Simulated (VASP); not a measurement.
# SiTe (P6/mmm) in VASP: elastic constants with PBE

Aim: the elastic constants of SiTe with PBE.

Program: VASP 6.6.1. These are calculated values, not measurements. Logs are shortened: lines on timing, memory, paths and dates and some standing lists are left out, and cuts for length are marked.

**1. The cell of the first run**

Symmetry: P6/mmm, No. 191, hexagonal system. Conventional cell: a = 3.714 Å, b = 3.714 Å, c = 4.976 Å, α = 90.00°, β = 90.00°, γ = 120.00°. Si (site symmetry 6/mmm) has 2 Te at 2.49 Å within 3.3 Å. Te (site symmetry 6/mmm) has 2 Si at 2.49 Å within 3.3 Å.

**2. Elastic constants, PBE**

Contents of INCAR:

```
PREC = Accurate
ENCUT = 500
EDIFF = 1E-8
ISMEAR = -1
SIGMA = 0.05
LREAL = F
LASPH = T
NELM = 120
ALGO = Normal
ISIF = 3
LWAVE = F
LCHARG = T
GGA = PE
IBRION = 6
NFREE = 2
POTIM = 0.015
NSW = 1
GGA_COMPAT = F
```

Contents of KPOINTS:

```
regular mesh
0
Gamma
  6 6 5
```

Contents of POSCAR:

```
SiTe
1.0
    3.7143358800      0.0000000000      0.0000000000
   -1.8571679400      3.2167092300      0.0000000000
    0.0000000000      0.0000000000      4.9763725600
Si Te
1 1
Direct
    0.0000000000      0.0000000000      0.5000000000
    0.0000000000      0.0000000000      0.0000000000
```

Potentials or basis: VASP PAW PBE potentials, release 64 (Si, Te).

Command:

```console
$ cat potpaw_PBE.64/Si/POTCAR potpaw_PBE.64/Te/POTCAR > POTCAR
$ mpirun -np 1 vasp_std > vasp.out
```

OUTCAR:

```text
PREC = Accurate
   ENCUT = 500
   EDIFF = 1E-8
   ISMEAR = -1
   LREAL = F
   LASPH = T
   NELM = 120
   ISIF = 3
   GGA = PE
   IBRION = 6
   NFREE = 2
   POTIM = 0.015
   NSW = 1

 ion  position               nearest neighbor table
   1  0.000  0.000  0.500-   2 2.49   2 2.49
   2  0.000  0.000  0.000-   1 2.49   1 2.49

  LATTYP: Found a hexagonal cell.
 ALAT       =     3.7143358800
 C/A-ratio  =     1.3397745171

  Lattice vectors:

 A1 = (   3.7143358800,   0.0000000000,   0.0000000000)
 A2 = (  -1.8571679400,   3.2167092300,   0.0000000000)
 A3 = (   0.0000000000,   0.0000000000,   4.9763725600)

Analysis of symmetry for initial positions (statically):
=====================================================================
 Subroutine PRICEL returns:
 Original cell was already a primitive cell.

 Routine SETGRP: Setting up the symmetry group for a
 hexagonal supercell.

 Subroutine GETGRP returns: Found 24 space group operations
 (whereof 24 operations were pure point group operations)
 out of a pool of 24 trial point group operations.

The static configuration has the point symmetry D_6h.

Analysis of symmetry for dynamics (positions and initial velocities):
=====================================================================
 Subroutine PRICEL returns:
 Original cell was already a primitive cell.

 Routine SETGRP: Setting up the symmetry group for a
 hexagonal supercell.

 Subroutine GETGRP returns: Found 24 space group operations
 (whereof 24 operations were pure point group operations)
 out of a pool of 24 trial point group operations.

The dynamic configuration has the point symmetry D_6h.

 Subroutine INISYM returns: Found 24 space group operations
 (whereof 24 operations are pure point group operations),
 and found     1 'primitive' translations

----------------------------------------------------------------------------------------

                                     Primitive cell

  volume of cell :      59.4574

  direct lattice vectors                    reciprocal lattice vectors
     3.714335880  0.000000000  0.000000000     0.269227133  0.155438358  0.000000000
    -1.857167940  3.216709230  0.000000000     0.000000000  0.310876715  0.000000000
     0.000000000  0.000000000  4.976372560     0.000000000  0.000000000  0.200949585

  length of vectors
     3.714335880  3.714335880  4.976372560     0.310876715  0.310876715  0.200949585

  position of ions in fractional coordinates (direct lattice)
     0.000000000  0.000000000  0.500000000
     0.000000000  0.000000000  0.000000000

  ion indices of the primitive-cell ions
   primitive index   ion index
                 1           1
                 2           2

----------------------------------------------------------------------------------------

 KPOINTS: regular mesh

Automatic generation of k-mesh.
 Grid dimensions read from file:
 generate k-points for:    6    6    5

 Generating k-lattice:

  Cartesian coordinates                     Fractional coordinates (reciprocal lattice)
     0.044871189  0.025906393  0.000000000     0.166666667  0.000000000  0.000000000
     0.000000000  0.051812786  0.000000000     0.000000000  0.166666667  0.000000000
     0.000000000  0.000000000  0.040189917     0.000000000  0.000000000  0.200000000

  Length of vectors
     0.051812786  0.051812786  0.040189917

  Shift w.r.t. Gamma in fractional coordinates (k-lattice)
     0.000000000  0.000000000  0.000000000

 Subroutine IBZKPT returns following result:
 ===========================================

 Found     21 irreducible k-points:

 Following reciprocal coordinates:
            Coordinates               Weight
  0.000000  0.000000  0.000000      1.000000
  0.166667 -0.000000  0.000000      6.000000
  0.333333  0.000000  0.000000      6.000000
  0.500000 -0.000000  0.000000      3.000000
  0.166667  0.166667  0.000000      6.000000
  0.333333  0.166667  0.000000     12.000000
[... 13 lines left out ...]
  0.333333  0.166667  0.400000     24.000000
  0.333333  0.333333  0.400000      4.000000
   k-points           NKPTS =     21   k-points in BZ     NKDIM =     21   number of bands    NBANDS=      9
   number of dos      NEDOS =    301   number of ions     NIONS =      2
   total plane-waves  NPLWV =  28224
[... 28 lines left out ...]
   EMIN   =  10.00;   EMAX   =-10.00  energy-range for DOS
   EFERMI =   0.00;   METHOD = LEGACY
   ISMEAR =    -1;   SIGMA  =   0.05  broadening in eV -4-tet -1-fermi 0-gaus
   EFERMI_NEDOS =   21; number of points for ismear=-14 and -15
   IALGO  =     38    algorithm
   IMIX   =      4    mixing-type and parameters
     AMIX     =   0.40;   BMIX     =  1.00
     AMIX_MAG =   1.60;   BMIX_MAG =  1.00
  volume/ion in A,a.u.               =      29.73       200.62
  Fermi-wavevector in a.u.,A,eV,Ry     =   0.903662  1.707674 11.110595  0.816606
  Thomas-Fermi vector in A             =   2.027015
   LORBIT       =      0    0 simple, 1 ext, 2 COOP (PROOUT), +10 PAW based schemes
   GGA     = PE    functional components
   LHFCALC =     F    Hartree Fock is set to
   AEXX    =    0.0000 exact exchange contribution
   IVDW    =     0    specifies the selected vdW correction
   LEPSILON=     F    determine dielectric tensor
   LRPA    =     F    only Hartree local field effects (RPA)
 finite differences with symmetry
 non-spin polarized calculation
  energy-cutoff  :      500.00
  volume of cell :       59.46
 maximum number of plane-waves:      1524
 NGX is ok and might be reduce to    28

--------------------------------------- Ionic step        1  -------------------------------------------

 number of electron      10.0000000 magnetization

 Free energy of the ion-electron system (eV)
  ---------------------------------------------------
  ext. energy  EPLUGINS =         0.00000000
  ---------------------------------------------------
  free energy    TOTEN  =        -6.54026818 eV

  energy without entropy =       -6.52947765  energy(sigma->0) =       -6.53487292

------------------------ aborting loop because EDIFF is reached ----------------------------------------

  FORCE on cell =-STRESS in cart. coord.  units (eV):
  Direction    XX          YY          ZZ          XY          YZ          ZX
  --------------------------------------------------------------------------------------
  -------------------------------------------------------------------------------------
  Total       -1.0196175     -1.0196175      3.0133922      0.0000000      0.0000000      0.0000000
  in kB      -27.4752718    -27.4752718     81.2008118      0.0000000      0.0000000      0.0000000
  external PRESSURE =       8.7500894 kB  Pullay stress =       0.0000000 kB
[... 89 lines left out ...]
  FREE ENERGIE OF THE ION-ELECTRON SYSTEM (eV)
  ---------------------------------------------------
  free  energy   TOTEN  =        -6.5568321302 eV

  energy  without entropy=       -6.5466293015  energy(sigma->0) =       -6.55173072

 E-fermi :   4.6879     XC(G=0):  -8.9137

 val. band max:        4.6239101755   @ k =   0.1667  -0.0000   0.0000
 cond. band min:       4.6913781975   @ k =   0.5000  -0.0000   0.0000
 fundamental gap:      0.0674680220
 Fermi energy:         4.6879017943

 k-point     1 :       0.0000    0.0000    0.0000
  band No.  band energies     occupation
      1      -7.9604      2.00000
      2      -1.3176      2.00000
      3      -0.8639      2.00000
      4       5.0106      0.00314
      5       5.0106      0.00314
      6       9.2666      0.00000
      7       9.2666      0.00000
      8       9.3427      0.00000
      9      12.3741      0.00000
[... 229 lines left out ...]
 k-point    21 :       0.3333    0.3333    0.4000
  band No.  band energies     occupation
      1      -6.1863      2.00000
      2      -2.8586      2.00000
      3       1.7152      2.00000
      4       1.7152      2.00000
      5       3.6717      2.00000
      6       3.6717      2.00000
      7       5.7670      0.00000
      8       9.0913      0.00000
      9      13.1644      0.00000

[... ionic steps 4 to 18 ...]

--------------------------------------- Ionic step       19  -------------------------------------------

 number of electron       9.9999999 magnetization

------------------------ aborting loop because EDIFF is reached ----------------------------------------
[... 67 lines left out ...]
--------------------------------------- Ionic step       21  -------------------------------------------

 number of electron      10.0000000 magnetization

 Free energy of the ion-electron system (eV)
  ---------------------------------------------------
  ext. energy  EPLUGINS =         0.00000000
  ---------------------------------------------------
  free energy    TOTEN  =        -6.53913352 eV

  energy without entropy =       -6.52833749  energy(sigma->0) =       -6.53373550

 E-fermi :   4.7881     XC(G=0):  -8.9592

 val. band max:        4.7021859382   @ k =   0.1667  -0.0000   0.4000
 cond. band min:       4.8400712680   @ k =   0.1667  -0.0000   0.2000
 fundamental gap:      0.1378853298
 Fermi energy:         4.7880600149

 k-point     1 :       0.0000    0.0000    0.0000
  band No.  band energies     occupation
      1      -7.9471      2.00000
      2      -1.0356      2.00000
      3      -0.8359      2.00000
      4       5.0331      0.01478
      5       5.0331      0.01478
      6       9.3741      0.00000
      7       9.5132      0.00000
      8       9.5132      0.00000
      9      12.4344      0.00000
[... 267 lines left out ...]
  FREE ENERGIE OF THE ION-ELECTRON SYSTEM (eV)
  ---------------------------------------------------
  free  energy   TOTEN  =        -6.5391335170 eV

  energy  without entropy=       -6.5283374918  energy(sigma->0) =       -6.53373550

 INTERNAL STRAIN TENSORS FROM STRAINED CELLS
 ============================================

 INTERNAL STRAIN TENSOR FOR ION    1 for displacements in x,y,z  (eV/Angst):
          X           Y           Z          XY          YZ          ZX
  --------------------------------------------------------------------------------
  x    -0.00000     0.00000     0.00000    -0.00000     0.00000     0.00000
  y     0.00000     0.00000     0.00000     0.00000     0.00000     0.00000
  z     0.00000     0.00000     0.00000     0.00000     0.00000     0.00000

 INTERNAL STRAIN TENSORS FROM DISPLACED ATOMS
 ============================================

 INTERNAL STRAIN TENSOR FOR ION    1 for displacements in x,y,z  (eV/Angst):
          X           Y           Z          XY          YZ          ZX
  --------------------------------------------------------------------------------
  x     0.00000     0.00000     0.00000     0.00000     0.00000     0.00000
  y     0.00000     0.00000     0.00000     0.00000     0.00000     0.00000
  z     0.00000     0.00000     0.00000     0.00000     0.00000     0.00000

 INTERNAL STRAIN TENSOR FOR ION    2 for displacements in x,y,z  (eV/Angst):
          X           Y           Z          XY          YZ          ZX
  --------------------------------------------------------------------------------
  x     0.00000     0.00000     0.00000     0.00000     0.00000     0.00000
  y     0.00000     0.00000     0.00000     0.00000     0.00000     0.00000
  z     0.00000     0.00000     0.00000     0.00000     0.00000     0.00000

 Eigenvectors and eigenvalues of the dynamical matrix
 ----------------------------------------------------

   1 f  =   10.354903 THz    65.061772 2PiTHz  345.402373 cm-1    42.824417 meV
             X         Y         Z           dx          dy          dz
      0.000000  0.000000  2.488186    -0.000000   -0.000000   -0.905324
      0.000000  0.000000  0.000000     0.000000    0.000000    0.424721
[... 21 lines left out ...]
   6 f/i=    4.197893 THz    26.376140 2PiTHz  140.026642 cm-1    17.361083 meV
             X         Y         Z           dx          dy          dz
      0.000000  0.000000  2.488186     0.905499   -0.000000   -0.000000
      0.000000  0.000000  0.000000    -0.424348    0.000000    0.000000

--------------------------------------------------------------------------------------------------------

 ELASTIC MODULI CONTR FROM IONIC RELAXATION (kBar)
 Direction    XX          YY          ZZ          XY          YZ          ZX
 --------------------------------------------------------------------------------
 XX           0.0000      0.0000      0.0000      0.0000      0.0000      0.0000
 YY           0.0000      0.0000      0.0000      0.0000      0.0000      0.0000
 ZZ           0.0000      0.0000      0.0000      0.0000      0.0000      0.0000
 XY           0.0000      0.0000      0.0000      0.0000      0.0000      0.0000
 YZ           0.0000      0.0000      0.0000      0.0000      0.0000      0.0000
 ZX           0.0000      0.0000      0.0000      0.0000      0.0000      0.0000
 --------------------------------------------------------------------------------

 TOTAL ELASTIC MODULI (kBar)
 Direction    XX          YY          ZZ          XY          YZ          ZX
 --------------------------------------------------------------------------------
 XX        -281.5627    -56.5165    734.1096      0.0000      0.0000      0.0000
 YY         -56.5165   -281.5627    734.1096      0.0000      0.0000     -0.0000
 ZZ         734.1096    734.1096   1907.8355      0.0000      0.0000      0.0000
 XY           0.0000      0.0000      0.0000   -112.5231      0.0000     -0.0000
 YZ          -0.0000      0.0000      0.0000      0.0000     90.2371      0.0000
 ZX          -0.0000     -0.0000      0.0000     -0.0000      0.0000     90.2371
 --------------------------------------------------------------------------------
```

It took 5.5 min on 1 thread of Intel Xeon (Emerald Rapids), shared host; peak memory 0.22 GiB.

Results:

```yaml
Voigt_bulk_modulus: 47 GPa
Highest_phonon_frequency_at_Γ_LO-TO_splitting_left_out: 345 cm⁻¹
Most_unstable_mode: 140i cm⁻¹
```

Phonon frequencies in cm⁻¹ (negative: imaginary):
| q point | frequencies |
| --- | --- |
| (0.000, 0.000, 0.000) | -140 -140 0 0 0 345 |

Elastic tensor in Voigt notation (GPa, in the Cartesian axes of the cell as first typed):
```
-31  -8  76   0   0   0
 -8 -31  76   0   0   0
 76  76 199   0   0   0
  0   0   0   9   0   0
  0   0   0   0   9   0
  0   0   0   0   0 -11
```

Clamped-ion elastic tensor (GPa):
```
-31  -8  76   0   0   0
 -8 -31  76   0   0   0
 76  76 199   0   0   0
  0   0   0   9   0   0
  0   0   0   0   9   0
  0   0   0   0   0 -11
```

On the elastic constants: the pressures along x, y and z are −2.7, −2.7 and 8.1 GPa, from OUTCAR's first "in kB" line. By the convention of its IBRION = 6 tables, VASP leaves the pressure out of the nine constants of the upper-left block (C11, C12, …, C33). The slopes of stress against strain, which give the moduli and decide stability, include it. So each of those nine had the mean of the pressures along its two axes added, and the others, such as C44, are unchanged. For a stress that isn't hydrostatic this is approximate, and the constants may still be off by about 11 GPa. That makes C11 −31 GPa in place of −28, and the Voigt bulk modulus 47 GPa in place of 46. The table in the OUTCAR excerpt is as VASP printed it.

Caveat: some modes are imaginary; the elastic tensor has a negative eigenvalue, so either the cell is unstable as it stands or the mesh is too thin; spin-orbit coupling is left out, which moves the levels of the heavy elements; this functional lacks dispersion, which binds layers or chains, so the pressure and a relaxed spacing across them are unreliable.
